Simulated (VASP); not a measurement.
Runs of VASP 6.6.1 on Be3Cd. The structure is that of space group Pm-3m (No. 221), or close to it. The cells are those of the table. 

```csv
task,level,cell,k mesh,cutoff (eV),smearing,gap on the mesh (eV),pressure (GPa)
single point,RPBE,"a = 3.588 Å, 4 atoms",14 × 14 × 14,520,methfessel-paxton 0.1 eV,none,3.0
single point,PBE,"a = 3.571 Å, 4 atoms",6 × 6 × 6,520,gaussian 0.1 eV,none,1.7
relaxation of cell and atoms,PBE,"relaxed from a = 3.571 Å, 4 atoms",14 × 14 × 14,600,gaussian 0.1 eV,-,0.0
single point,PBE,"a = 3.588 Å, 4 atoms",14 × 14 × 14,520,gaussian 0.1 eV,none,(a)
```

Alike in all rows: potentials or basis VASP PAW PBE potentials, release 64 (Be, Cd); no spin polarisation.

Task: Fill in the values left out.

Result: (a) 0.3.

Caveats: the PAW data sets were made with another functional, which shifts forces and pressure a little (at least some runs); the highest band is partly filled, so the run has too few bands (at least some runs).

A k mesh can miss the band edges, and the runs leave out spin-orbit coupling on Cd.

A gap of «none» marks levels without a gap at the run's occupations.

Wall time of the runs with 4 atoms in the input: PBE single point (2 runs), 23 to 92 s each; RPBE single point, 82 s; PBE cell relaxation, 86 s. They ran on one MPI rank of AMD EPYC 7R13 (Zen 3). Launch command: `mpirun -np 1 vasp_std > vasp.out`. Each time covers all that its run computed. The hosts were shared with other jobs, which can slow a run.
